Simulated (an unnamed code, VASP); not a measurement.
One calculation of ScPtCl4, two programs

The input INCAR:

```
SYSTEM = ScPtCl4
ALGO = Normal
EDIFF = 1E-7
EDIFFG = -0.04
ENCUT = 600
GGA = PE
IBRION = 2
ISIF = 3
ISMEAR = 0
LASPH = .True.
LCHARG = .False.
LREAL = .False.
LWAVE = .False.
NELM = 60
NSW = 90
PREC = Accurate
SIGMA = 0.1
```

File KPOINTS:

```
k-points
0
Gamma
  4 4 4
  0 0 0
```

Contents of POSCAR:

```
ScPtCl4
1.0
    4.4236902400      0.0000000000      0.0000000000
    0.0000000000      4.4236902400      0.0000000000
    0.0000000000      0.0000000000      6.2560427300
Sc Pt Cl
1 1 4
Direct
    0.5000000000      0.5000000000      0.5000000000
    0.0000000000      0.0000000000      0.0000000000
    0.5000000000      0.0000000000      0.2500000000
    0.0000000000      0.5000000000      0.7500000000
    0.5000000000      0.0000000000      0.7500000000
    0.0000000000      0.5000000000      0.2500000000
```

Input for the unnamed code:

```yaml
crystal:
  lattice:
    - [4.42369024, 0.0, 0.0]
    - [0.0, 4.42369024, 0.0]
    - [0.0, 0.0, 6.25604273]
  atoms:
    - { symbol: Sc, position: [0.5, 0.5, 0.5] }
    - { symbol: Pt, position: [0.0, 0.0, 0.0] }
    - { symbol: Cl, position: [0.5, 0.0, 0.25] }
    - { symbol: Cl, position: [0.0, 0.5, 0.75] }
    - { symbol: Cl, position: [0.5, 0.0, 0.75] }
    - { symbol: Cl, position: [0.0, 0.5, 0.25] }
basis:
  ecutwfc: 420
kpoints:
  mp_grid: { grid: [4, 4, 4] }
hamiltonian:
  xc: pbe
scf:
  occupations: { method: gaussian, width: 0.1 }
  lower_state_search: "off"
output:
  forces: true
  stress: true
  eigenvalues: true
relax:
  adjacent_minimum: "off"
  f_tol: 0.04
  max_steps: 70
  cell: { stress_tol: 0.4 }
```

Alike in both runs: task relaxation of cell and atoms; functional PBE; k mesh 4 × 4 × 4; occupations gaussian, width 0.1 eV; no spin polarisation.

|  | VASP | unnamed code |
| --- | --- | --- |
| version | VASP 6.6.1 | unnamed code |
| potentials or method | VASP PAW PBE potentials, release 64 (Sc_sv, Pt, Cl) | scalar-relativistic, plane waves, PAW |
| plane-wave cutoff (eV) | 600 | 420 |
| valence electrons in the cell | 49 | 57 |

```tsv
	VASP	unnamed code	unnamed code less VASP
gap on the k mesh at the Fermi level, each at its own relaxed structure (eV)	none	none	-
relaxed volume (Å³/atom)	21.36	21.42	+0.058
relaxed length of the cell vector where the two differ most in proportion (Å)	4.470	4.474	+0.0043
```

A gap of «none» marks a metal or a gap that the smearing closes. VASP's potentials hold 49 valence electrons a cell and the unnamed code's 57, so a difference there can come from the potentials and not from the codes.

Spin-orbit coupling is off throughout.

How long it took:

- unnamed code: 29 s of wall time on 1 thread of an Arm Neoverse V1, started by `dft run input.yaml --threads 1 --pin off --max-ram 2048MiB --backend cpu --events-out ev --progress --plain --runs-dir out`.

Each run was timed once on a host shared with other jobs, which can slow it. The unnamed code's time covers its whole relaxation, of 5 steps. The unnamed code was a development build.
